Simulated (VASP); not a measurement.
# Bi2Te3 (R3m) in VASP: notebook

Runs on Bi2Te3. Level: PBE. Tasks: single point.

All numbers are computed with VASP 6.6.1; they aren't measurements. Logs are shortened: lines on timing, memory, paths and dates and some standing lists are left out, and cuts for length are marked.

## (1) The cell of the first run

The structure is trigonal, space group R3m (No. 160). The conventional cell has a = 4.461 Å, b = 4.461 Å, c = 29.840 Å, α = 90.00°, β = 90.00°, γ = 120.00°. Within 4.0 Å of Bi (site symmetry 3m) lie 3 Te at 3.05 Å and 3 Bi at 3.44 Å. Bi (site symmetry 3m) has 9 Te at 3.29 to 4.69 Å and 9 Bi at 3.44 to 4.46 Å within 4.7 Å. Te (site symmetry 3m) has 6 Te at 3.06 to 3.46 Å within 4.0 Å. Within 4.0 Å of Te (site symmetry 3m) lie 3 Bi at 3.05 Å and 3 Te at 3.46 Å. Within 4.0 Å of Te (site symmetry 3m) lie 3 Te at 3.06 Å and 3 Bi at 3.29 Å.

## (2) Single point, PBE (equal xx and yy strain of +1 %)

The input, INCAR:

```
ALGO     = Normal         # electronic algorithm
EDIFF    = 1E-6           # SCF threshold, eV
ENCUT    = 520            # plane-wave cutoff, eV
GGA      = PE             # functional
ISIF     = 2              # what is computed and relaxed
ISMEAR   = -1             # smearing method
LASPH    = True           # aspherical terms in the spheres
LCHARG   = False          # write CHGCAR
LREAL    = False          # projectors in reciprocal space
LWAVE    = False          # write WAVECAR
NBANDS   = 32             # bands
NELM     = 80             # most SCF steps
PREC     = Accurate       # precision mode
SIGMA    = 0.08           # smearing width, eV
```

The input, KPOINTS:

```
k-points
0
Gamma
  8 8 8
```

The input, POSCAR:

```
Bi2Te3
1.0
    2.2305862664      1.2878295813      9.9466700000
   -2.2305862664      1.2878295813      9.9466700000
    0.0000000000     -2.5756591628      9.9466700000
Bi Te
2 3
Direct
    0.8120000000      0.8120000000      0.8120000000
    0.4020000000      0.4020000000      0.4020000000
    0.6110000000      0.6110000000      0.6110000000
    0.2000000000      0.2000000000      0.2000000000
    0.0000000000      0.0000000000      0.0000000000
```

Potentials or basis: VASP PAW PBE potentials, release 64 (Bi_d, Te).

Run with:

```bash
> cat potpaw_PBE.64/Bi_d/POTCAR potpaw_PBE.64/Te/POTCAR > POTCAR
> mpirun -np 1 vasp_std > vasp.out
```

OUTCAR:

```text
EDIFF = 1E-6
   ENCUT = 520
   GGA = PE
   ISIF = 2
   ISMEAR = -1
   LASPH = True
   LREAL = False
   NELM = 80
   PREC = Accurate

 ion  position               nearest neighbor table
   1  0.812  0.812  0.812-   4 3.05   4 3.05   4 3.05   2 3.44   2 3.44   2 3.44
   2  0.402  0.402  0.402-   5 3.29   5 3.29   5 3.29   1 3.44   1 3.44   1 3.44
   3  0.611  0.611  0.611-   5 3.06   5 3.06   5 3.06   4 3.46   4 3.46   4 3.46
   4  0.200  0.200  0.200-   1 3.05   1 3.05   1 3.05   3 3.46   3 3.46   3 3.46
   5  0.000  0.000  0.000-   3 3.06   3 3.06   3 3.06   2 3.29   2 3.29   2 3.29

  LATTYP: Found a trigonal (rhomboedric) cell.
 ALAT       =    10.2747391311
 COS(alpha) =     0.9057402171

  Lattice vectors:

 A1 = (   2.2305862664,   1.2878295813,   9.9466700000)
 A2 = (  -2.2305862664,   1.2878295813,   9.9466700000)
 A3 = (   0.0000000000,  -2.5756591628,   9.9466700000)

Analysis of symmetry for initial positions (statically):
=====================================================================
 Subroutine PRICEL returns:
 Original cell was already a primitive cell.

 Routine SETGRP: Setting up the symmetry group for a
 trigonal (rhombohedral) supercell.

 Subroutine GETGRP returns: Found  6 space group operations
 (whereof  6 operations were pure point group operations)
 out of a pool of 12 trial point group operations.

The static configuration has the point symmetry C_3v.

Analysis of symmetry for dynamics (positions and initial velocities):
=====================================================================
 Subroutine PRICEL returns:
 Original cell was already a primitive cell.

 Routine SETGRP: Setting up the symmetry group for a
 trigonal (rhombohedral) supercell.

 Subroutine GETGRP returns: Found  6 space group operations
 (whereof  6 operations were pure point group operations)
 out of a pool of 12 trial point group operations.

The dynamic configuration has the point symmetry C_3v.

 Subroutine INISYM returns: Found  6 space group operations
 (whereof  6 operations are pure point group operations),
 and found     1 'primitive' translations

----------------------------------------------------------------------------------------

                                     Primitive cell

  volume of cell :     171.4377

  direct lattice vectors                    reciprocal lattice vectors
     2.230586266  1.287829581  9.946670000     0.224156316  0.129416709  0.033512053
    -2.230586266  1.287829581  9.946670000    -0.224156316  0.129416709  0.033512053
     0.000000000 -2.575659163  9.946670000     0.000000000 -0.258833419  0.033512053

  length of vectors
    10.274739131 10.274739131 10.274739131     0.260993863  0.260993863  0.260993863

  position of ions in fractional coordinates (direct lattice)
     0.812000000  0.812000000  0.812000000
     0.402000000  0.402000000  0.402000000
     0.611000000  0.611000000  0.611000000
     0.200000000  0.200000000  0.200000000
     0.000000000  0.000000000  0.000000000

  ion indices of the primitive-cell ions
   primitive index   ion index
                 1           1
                 2           2
                 3           3
                 4           4
                 5           5

----------------------------------------------------------------------------------------

 KPOINTS: k-points

Automatic generation of k-mesh.
 Grid dimensions read from file:
 generate k-points for:    8    8    8

 Generating k-lattice:

  Cartesian coordinates                     Fractional coordinates (reciprocal lattice)
     0.028019540  0.016177089  0.004189007     0.125000000  0.000000000 -0.000000000
    -0.028019540  0.016177089  0.004189007     0.000000000  0.125000000 -0.000000000
     0.000000000 -0.032354177  0.004189007    -0.000000000 -0.000000000  0.125000000

  Length of vectors
     0.032624233  0.032624233  0.032624233

  Shift w.r.t. Gamma in fractional coordinates (k-lattice)
     0.000000000  0.000000000  0.000000000

 Subroutine IBZKPT returns following result:
 ===========================================

 Found     65 irreducible k-points:

 Following reciprocal coordinates:
            Coordinates               Weight
  0.000000  0.000000  0.000000      1.000000
  0.125000  0.000000  0.000000      6.000000
  0.250000  0.000000  0.000000      6.000000
  0.375000  0.000000  0.000000      6.000000
  0.500000  0.000000  0.000000      3.000000
  0.125000  0.125000  0.000000      6.000000
[... 16 lines left out ...]
  0.250000  0.125000  0.125000      6.000000
  0.375000  0.125000  0.125000      6.000000
 [... further k-points ...]
   k-points           NKPTS =     65   k-points in BZ     NKDIM =     65   number of bands    NBANDS=     32
   number of dos      NEDOS =    301   number of ions     NIONS =      5
   total plane-waves  NPLWV = 512000
   dimension x,y,z NGX =    80 NGY =   80 NGZ =   80
   dimension x,y,z NGXF=   160 NGYF=  160 NGZF=  160
   ions per type =               2   3
   NGX,Y,Z   is equivalent  to a cutoff of  12.94, 12.94, 12.94 a.u.
   NGXF,Y,Z  is equivalent  to a cutoff of  25.89, 25.89, 25.89 a.u.
 SYSTEM =  unknown system
   PREC   = accura    normal or accurate (medium, high low for compatibility)
   ISTART =      0    job   : 0-new  1-cont  2-samecut
   ICHARG =      2    charge: 1-file 2-atom 10-const
   ISPIN  =      1    spin polarized calculation?
   LNONCOLLINEAR =      F non collinear calculations
   LSORBIT =      F    spin-orbit coupling
   LASPH  =      T    aspherical Exc in radial PAW
   ENCUT  =  520.0 eV  38.22 Ry    6.18 a.u.  19.10 19.10 19.10*2*pi/ulx,y,z
   NELM   =     80;   NELMIN=  2; NELMDL= -5     # of ELM steps
   EDIFF  = 0.1E-05   stopping-criterion for ELM
   LREAL  =      F    real-space projection
   EDIFFG = 0.1E-04   stopping-criterion for IOM
   NSW    =      0    number of steps for IOM
   IBRION =     -1    ionic relax: 0-MD 1-quasi-New 2-CG
   NFREE  =      0    steps in history (QN), initial steepest desc. (CG)
   ISIF   =      2    stress and relaxation
   ISYM   =      2    0-nonsym 1-usesym 2-fastsym
   POTIM  = 0.5000    time-step for ionic-motion
   TEBEG  =    0.0;   TEEND  =   0.0 temperature during run
   PSTRESS=    0.0 pullay stress
   NELECT =      48.0000    total number of electrons
   NUPDOWN=      -1.0000    fix difference up-down
   EMIN   =  10.00;   EMAX   =-10.00  energy-range for DOS
   EFERMI =   0.00;   METHOD = LEGACY
   ISMEAR =    -1;   SIGMA  =   0.08  broadening in eV -4-tet -1-fermi 0-gaus
   EFERMI_NEDOS =   21; number of points for ismear=-14 and -15
   IALGO  =     38    algorithm
   IMIX   =      4    mixing-type and parameters
     AMIX     =   0.40;   BMIX     =  1.00
     AMIX_MAG =   1.60;   BMIX_MAG =  1.00
  volume/ion in A,a.u.               =      34.29       231.38
  Fermi-wavevector in a.u.,A,eV,Ry     =   1.070993  2.023882 15.606223  1.147025
  Thomas-Fermi vector in A             =   2.206719
   LORBIT       =      0    0 simple, 1 ext, 2 COOP (PROOUT), +10 PAW based schemes
   GGA     = PE    functional components
   LHFCALC =     F    Hartree Fock is set to
   AEXX    =    0.0000 exact exchange contribution
   IVDW    =     0    specifies the selected vdW correction
   LEPSILON=     F    determine dielectric tensor
   LRPA    =     F    only Hartree local field effects (RPA)
 non-spin polarized calculation
  energy-cutoff  :      520.00
  volume of cell :      171.44
 maximum number of plane-waves:      4644
 NGX is ok and might be reduce to    80

 number of electron      48.0000001 magnetization

 Free energy of the ion-electron system (eV)
  ---------------------------------------------------
  ext. energy  EPLUGINS =         0.00000000
  ---------------------------------------------------
  free energy    TOTEN  =       -16.94996051 eV

  energy without entropy =      -16.91389446  energy(sigma->0) =      -16.93192748

 E-fermi :   6.2170     XC(G=0):  -9.3141

 val. band max:        6.1867516950   @ k =   0.1250   0.1250   0.1250
 cond. band min:       6.2472462336   @ k =  -0.1250   0.1250   0.0000
 fundamental gap:      0.0604945386
 Fermi energy:         6.2170211548

 k-point     1 :       0.0000    0.0000    0.0000
  band No.  band energies     occupation
      1     -16.9108      2.00000
      2     -16.9108      2.00000
      3     -16.8851      2.00000
      4     -16.8851      2.00000
      5     -16.8791      2.00000
      6     -16.3379      2.00000
[... 24 lines left out ...]
     31      10.8800      0.00000
     32      11.1434      0.00000

 k-point     2 :       0.1250    0.0000    0.0000
  band No.  band energies     occupation
      1     -16.9112      2.00000
      2     -16.9093      2.00000
      3     -16.8856      2.00000
      4     -16.8849      2.00000
      5     -16.8781      2.00000
      6     -16.3394      2.00000
[... 24 lines left out ...]
     31      10.4186      0.00000
     32      10.9695      0.00000

 k-point     3 :       0.2500    0.0000    0.0000
  band No.  band energies     occupation
      1     -16.9124      2.00000
      2     -16.9060      2.00000
      3     -16.8868      2.00000
      4     -16.8842      2.00000
      5     -16.8755      2.00000
      6     -16.3430      2.00000
[... 24 lines left out ...]
     31       9.8420      0.00000
     32      11.4924      0.00000

 k-point     4 :       0.3750    0.0000    0.0000
  band No.  band energies     occupation
      1     -16.9137      2.00000
      2     -16.9032      2.00000
      3     -16.8881      2.00000
      4     -16.8830      2.00000
      5     -16.8728      2.00000
      6     -16.3471      2.00000
[... 654 lines left out ...]
     31      10.8689      0.00000
     32      11.2063      0.00000

 k-point    23 :       0.2500    0.1250    0.1250
  band No.  band energies     occupation
      1     -16.9112      2.00000
      2     -16.9093      2.00000
      3     -16.8856      2.00000
      4     -16.8849      2.00000
      5     -16.8781      2.00000
      6     -16.3394      2.00000
[... 24 lines left out ...]
     31      10.4226      0.00000
     32      11.0771      0.00000

 k-point    24 :       0.3750    0.1250    0.1250
  band No.  band energies     occupation
      1     -16.9124      2.00000
      2     -16.9060      2.00000
      3     -16.8868      2.00000
      4     -16.8842      2.00000
      5     -16.8755      2.00000
      6     -16.3430      2.00000
[... 24 lines left out ...]
     31       9.9684      0.00000
     32      11.2726      0.00000

 [... further k-points ...]
[... 5 lines left out ...]
  --------------------------------------------------------------------------------------
  -------------------------------------------------------------------------------------
  Total        0.9379504      0.9379504      0.1757277      0.0000000     -0.0000000     -0.0000000
  in kB        8.7656493      8.7656493      1.6422692      0.0000000     -0.0000000     -0.0000000
  external PRESSURE =       6.3911893 kB  Pullay stress =       0.0000000 kB

 VOLUME and BASIS-vectors are now :
 -----------------------------------------------------------------------------
  energy-cutoff  :      520.00
  volume of cell :      171.44
      direct lattice vectors                 reciprocal lattice vectors
     2.230586266  1.287829581  9.946670000     0.224156316  0.129416709  0.033512053
    -2.230586266  1.287829581  9.946670000    -0.224156316  0.129416709  0.033512053
     0.000000000 -2.575659163  9.946670000     0.000000000 -0.258833419  0.033512053

 POSITION                                       TOTAL-FORCE (eV/Angst)
 -----------------------------------------------------------------------------------
      0.00000     -0.00000     24.23009         0.000000      0.000000     -0.761787
      0.00000     -0.00000     11.99568         0.000000      0.000000     -0.427394
      0.00000     -0.00000     18.23225         0.000000      0.000000     -0.629172
      0.00000     -0.00000      5.96800         0.000000     -0.000000      0.691566
      0.00000      0.00000      0.00000         0.000000     -0.000000      1.126787
 -----------------------------------------------------------------------------------
    total drift:                               -0.000000      0.000000     -0.000122

  FREE ENERGIE OF THE ION-ELECTRON SYSTEM (eV)
  ---------------------------------------------------
  free  energy   TOTEN  =       -16.9499605093 eV

  energy  without entropy=      -16.9138944582  energy(sigma->0) =      -16.93192748
```

It took 52 min on 1 thread of Intel Xeon 8259CL, shared host; peak memory 1.1 GiB.

What came out:

```yaml
Free_energy: -16.9500 eV
Pressure: 0.6 GPa
Largest_force: 1.127 eV/Å
Band_gap_on_the_k_mesh: zero (bands 24 and 25 overlap by 0.17 eV)
```

Forces on the atoms (eV/Å):
```
Bi   0.000  0.000 -0.762
Bi   0.000  0.000 -0.427
Te   0.000  0.000 -0.629
Te   0.000  0.000  0.692
Te   0.000  0.000  1.127
```

Levels at points of the mesh, in eV from the Fermi level:
| k point | band 21 | band 22 | band 23 | band 24 | band 25 | band 26 | band 27 | band 28 |
| --- | --- | --- | --- | --- | --- | --- | --- | --- |
| (0.00, 0.00, 0.00) | -2.10 | -0.52 | -0.48 | -0.48 | -0.13 | 0.25 | 0.25 | 2.09 |
| (0.50, 0.00, 0.00) | -3.18 | -2.11 | -0.31 | -0.26 | -0.14 | 0.44 | 2.48 | 2.72 |
| (0.50, 0.50, 0.00) | -2.25 | -1.80 | -1.07 | -0.43 | 0.40 | 1.12 | 1.71 | 2.44 |
| (0.50, 0.50, 0.50) | -1.83 | -0.91 | -0.72 | -0.72 | 0.37 | 0.83 | 0.83 | 1.60 |

Caveat: the cell differs from its parent crystal (equal xx and yy strain of +1 %); spin-orbit coupling is left out, which moves the levels of the heavy elements; forces of over 1 eV/Å act on the atoms, so gaps and moduli don't describe the material at rest.

## (3) Single point, PBE (33.95 Å³/atom)

This run uses another cell than the first one, of 33.95 Å³/atom.

The input, INCAR:

```
SYSTEM = Bi2Te3
PREC = Accurate
ENCUT = 520
EDIFF = 1E-6
ISMEAR = -1
SIGMA = 0.08
LREAL = .False.
LASPH = .True.
NELM = 80
ALGO = Normal
ISIF = 2
LWAVE = .False.
LCHARG = .True.
GGA = PE
LELF = .True.
LVHAR = .True.
NBANDS = 32
```

The input, KPOINTS:

```
Automatic mesh
0
Gamma
  8 8 8
  0 0 0
```

POSCAR, as its differences from that of step 2:

```diff
@@ -2,5 +2,5 @@
 1.0
-    2.2305862664      1.2878295813      9.9466700000
-   -2.2305862664      1.2878295813      9.9466700000
-    0.0000000000     -2.5756591628      9.9466700000
+    2.2158385213      1.2793149667      9.9797156580
+   -2.2158385213      1.2793149667      9.9797156580
+    0.0000000000     -2.5586299335      9.9797156580
 Bi Te
```

Potentials or basis: VASP PAW PBE potentials, release 64 (Bi_d, Te).

Run with:

```bash
> cat potpaw_PBE.64/Bi_d/POTCAR potpaw_PBE.64/Te/POTCAR > POTCAR
> mpirun -np 1 vasp_std > vasp.out
```

It took 19 min on 1 thread of Intel Xeon 6975P-C (Granite Rapids), shared host; peak memory 1.1 GiB.

Results (log left out):

- Free energy: -16.9346 eV
- Pressure: 1.1 GPa
- Largest force: 1.177 eV/Å
- Band gap on the k mesh: zero (bands 24 and 25 overlap by 0.17 eV)

Forces in eV/Å, atoms in the order of the input:
```
Bi   0.000  0.000 -0.812
Bi   0.000  0.000 -0.439
Te   0.000  0.000 -0.671
Te   0.000  0.000  0.745
Te   0.000  0.000  1.177
```

Stress tensor (GPa, compression positive):
```
1.42 0.00 0.00
0.00 1.42 0.00
0.00 0.00 0.50
```

Levels at points of the mesh, in eV from the Fermi level:
```csv
k point,band 21,band 22,band 23,band 24,band 25,band 26,band 27,band 28
"(0.00, 0.00, 0.00)",-2.10,-0.48,-0.46,-0.46,-0.10,0.28,0.28,2.11
"(0.50, 0.00, 0.00)",-3.20,-2.17,-0.31,-0.26,-0.14,0.44,2.47,2.70
"(0.50, 0.50, 0.00)",-2.28,-1.82,-1.07,-0.50,0.35,1.12,1.71,2.45
"(0.50, 0.50, 0.50)",-1.82,-0.90,-0.70,-0.70,0.40,0.85,0.85,1.62
```

Caveat: spin-orbit coupling is left out, which moves the levels of the heavy elements; forces of over 1 eV/Å act on the atoms, so gaps and moduli don't describe the material at rest.

## (4) Single point, PBE (31.60 Å³/atom)

This run uses another cell than the first one, of 31.60 Å³/atom.

The input, INCAR:

```
SYSTEM = Bi2Te3
ALGO = Normal
EDIFF = 1E-6
ENCUT = 520
GGA = PE
ISIF = 2
ISMEAR = -1
LASPH = .True.
LCHARG = .True.
LELF = .True.
LREAL = .False.
LVHAR = .True.
LWAVE = .False.
NBANDS = 32
NELM = 60
PREC = Accurate
SIGMA = 0.08
```

The input, KPOINTS:

```
k-points
0
Gamma
  8 8 8
  0 0 0
```

POSCAR, as its differences from that of step 3:

```diff
@@ -2,5 +2,5 @@
 1.0
-    2.2158385213      1.2793149667      9.9797156580
-   -2.2158385213      1.2793149667      9.9797156580
-    0.0000000000     -2.5586299335      9.9797156580
+    2.1634171494      1.2490494735      9.7436197600
+   -2.1634171494      1.2490494735      9.7436197600
+    0.0000000000     -2.4980989472      9.7436197600
 Bi Te
```

Run with:

```bash
> cat potpaw_PBE.64/Bi_d/POTCAR potpaw_PBE.64/Te/POTCAR > POTCAR
> mpirun -np 1 vasp_std > vasp.out
```

It took 44 min on 1 thread of Oxide Virtual Turin-like, shared host; peak memory 1 GiB.

It converged, with:

```
Free energy            : -16.7026 eV
Pressure               : 5.4 GPa
Largest force          : 1.415 eV/Å
Band gap on the k mesh : zero (bands 24 and 25 overlap by 0.17 eV)
```

Forces on the atoms (eV/Å):
```
Bi   0.000  0.000 -1.215
Bi   0.000  0.000 -0.377
Te   0.000  0.000 -1.036
Te   0.000  0.000  1.212
Te   0.000  0.000  1.415
```

Stress tensor (GPa, compression positive):
```
5.68 0.00 0.00
0.00 5.68 0.00
0.00 0.00 4.83
```

Levels at points of the mesh, in eV from the Fermi level:
| k point | band 22 | band 23 | band 24 | band 25 | band 26 | band 27 |
| --- | --- | --- | --- | --- | --- | --- |
| (0.00, 0.00, 0.00) | -0.56 | -0.56 | -0.44 | -0.04 | 0.24 | 0.24 |
| (0.50, 0.00, 0.00) | -2.42 | -0.39 | -0.27 | -0.14 | 0.42 | 2.54 |
| (0.50, 0.50, 0.00) | -1.97 | -1.23 | -0.55 | 0.33 | 1.07 | 1.86 |
| (0.50, 0.50, 0.50) | -0.84 | -0.82 | -0.82 | 0.44 | 0.87 | 0.87 |

Caveat: the cell stands under pressure; spin-orbit coupling is left out, which moves the levels of the heavy elements; forces of over 1 eV/Å act on the atoms, so gaps and moduli don't describe the material at rest.

## (5) Summary

```csv
cell,gap on the mesh (eV),pressure (GPa),largest force (eV/Å)
"a = 10.275 Å, angles 25.1°, 5 atoms",none,0.6,1.13
"a = 10.302 Å, angles 24.8°, 5 atoms",none,1.1,1.18
"a = 10.059 Å, angles 24.8°, 5 atoms",none,5.4,1.42
```

Alike in all rows: task single point; level PBE; potentials or basis VASP PAW PBE potentials, release 64 (Bi_d, Te); no spin polarisation; k mesh 8 × 8 × 8; cutoff (eV) 520; smearing fermi-dirac 0.08 eV.

Caveats: spin-orbit coupling is left out, which moves the levels of the heavy elements; forces of over 1 eV/Å act on the atoms, so gaps and moduli don't describe the material at rest; the cell stands under pressure (at least some runs).

Absolute energies hang on the potentials; compare differences alone.

The gap in the log of VASP goes by the Fermi energy; the results here count the filled bands.